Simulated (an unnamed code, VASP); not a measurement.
**Two plane-wave programs on AlNi3**

The input INCAR:

```
SYSTEM = AlNi3
PREC = Accurate ; ENCUT = 520
EDIFF = 1E-6 ; ISMEAR = 0
SIGMA = 0.15 ; LREAL = .False.
LASPH = .True. ; NELM = 80
ALGO = Fast ; ISIF = 2
LWAVE = .False. ; LCHARG = .False.
GGA = PS ; NBANDS = 24
```

The input KPOINTS:

```
Automatic mesh
0
Gamma
  14 14 14
  0 0 0
```

File POSCAR:

```
AlNi3
1.0
    0.0000000000      2.7984078593      2.7984078593
    2.7984078593      0.0000000000      2.7984078593
    2.7984078593      2.7984078593      0.0000000000
Al Ni
1 3
Direct
    0.5152556371      0.4847443629      0.4847443629
    0.2632440643      0.2367559357      0.2367559357
   -0.0335011924      0.0335011924      0.0335011924
    0.7632440643      0.7367559357      0.7367559357
```

Input for the unnamed code:

```yaml
crystal:
  lattice:
    - [0.0, 2.7984078593, 2.7984078593]
    - [2.7984078593, 0.0, 2.7984078593]
    - [2.7984078593, 2.7984078593, 0.0]
  atoms:
    - { symbol: Al, position: [0.5152556371, 0.4847443629, 0.4847443629] }
    - { symbol: Ni, position: [0.2632440643, 0.2367559357, 0.2367559357] }
    - { symbol: Ni, position: [-0.0335011924, 0.0335011924, 0.0335011924] }
    - { symbol: Ni, position: [0.7632440643, 0.7367559357, 0.7367559357] }
basis:
  ecutwfc: 420
kpoints:
  mp_grid: { grid: [14, 14, 14] }
hamiltonian:
  xc: pbesol
scf:
  occupations: { method: gaussian, width: 0.15 }
output:
  forces: true
  stress: true
  eigenvalues: true
```

Change from the starting cell: mode 7 (244.2 1/cm) frozen in, largest displacement +0.188 Å.

Alike in both runs: task single point; functional PBEsol; k mesh 14 × 14 × 14; occupations gaussian, width 0.15 eV; no spin polarisation.

```csv
,VASP,unnamed code
version,VASP 6.6.1,unnamed code
potentials or method,"VASP PAW PBE potentials, release 64 (Al, Ni)","scalar-relativistic, plane waves, PAW"
plane-wave cutoff (eV),520,420
valence electrons in the cell,33,57
```

|  | VASP | unnamed code | unnamed code less VASP |
| --- | --- | --- | --- |
| gap on the k mesh at the Fermi level (eV) | none | none | - |
| pressure (GPa) | 4.4 | 4.4 | -0.03 |
| traceless stress, the component that is largest in VASP (GPa) | -1.14 | -1.18 | -0.034 |
| rms of the force components (eV/Å) | 0.849 | 0.855 | +0.0062 |

VASP's potentials were made for PBE, not for PBEsol. Atom by atom the forces differ by 0.006 eV/Å (rms over components). A gap of «none» marks a metal or a gap that the smearing closes. VASP's potentials hold 33 valence electrons a cell and the unnamed code's 57, so a difference there can come from the potentials and not from the codes.

Run times:

|  | unnamed code | VASP |
| --- | --- | --- |
| wall time | 19 s | not given |
| run on | 2 threads | 1 core |
| processor | Intel Xeon Platinum 8488C (Sapphire Rapids) | AMD EPYC 9R45 (Zen 5) |
| launch command | `dft run input.yaml --threads 2 --pin off --max-ram 5120MiB --backend cpu --events-out ev --progress --plain --runs-dir out` | `mpirun -np 1 vasp_std > vasp.out` |

Each run was timed once on a shared host, so it is rough. A time includes anything else that the run computed. The unnamed code was a development build.
